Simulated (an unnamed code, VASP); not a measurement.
## One calculation of Cd, two programs

```
Cd
1.0
     3.03730    0.00000    0.00000
    -1.51865    2.63038    0.00000
     0.00000    0.00000    5.72783
Cd
2
Direct
  0.33333 0.66667 0.25000
  0.66667 0.33333 0.75000
```

Change from the starting cell: volume scaled by 1.06.

Alike in both runs: task single point; functional PBEsol; k mesh 14 × 14 × 7; occupations fermi-dirac, width 0.05 eV; no spin polarisation.

|  | VASP | unnamed code |
| --- | --- | --- |
| version | VASP 6.6.1 | unnamed code |
| potentials or method | VASP PAW PBE potentials, release 64 (Cd), cutoff 520 eV | all-electron LAPW, scalar-relativistic |

The unnamed code gave:

* pressure (GPa): -4.0
* traceless stress, the component that is largest in VASP (GPa): 0.63

Estimate VASP's values.

pressure (GPa): -3.7; traceless stress, the component that is largest in VASP (GPa): 0.52.

VASP's potentials were made for PBE, not for PBEsol. The unnamed code ran all-electron here, and VASP with PAW potentials.

Run times:

- unnamed code: 13 s of wall time on 1 thread of an Intel Xeon 6975P-C (Granite Rapids), started by `dft run input.yaml --threads 1 --pin off --max-ram 3072MiB --backend cpu --events-out ev --progress --plain --runs-dir out`.

Each run was timed once on a shared host, so it is rough. A time includes anything else that the run computed. The unnamed code was a development build. These times show the scale of the cost.
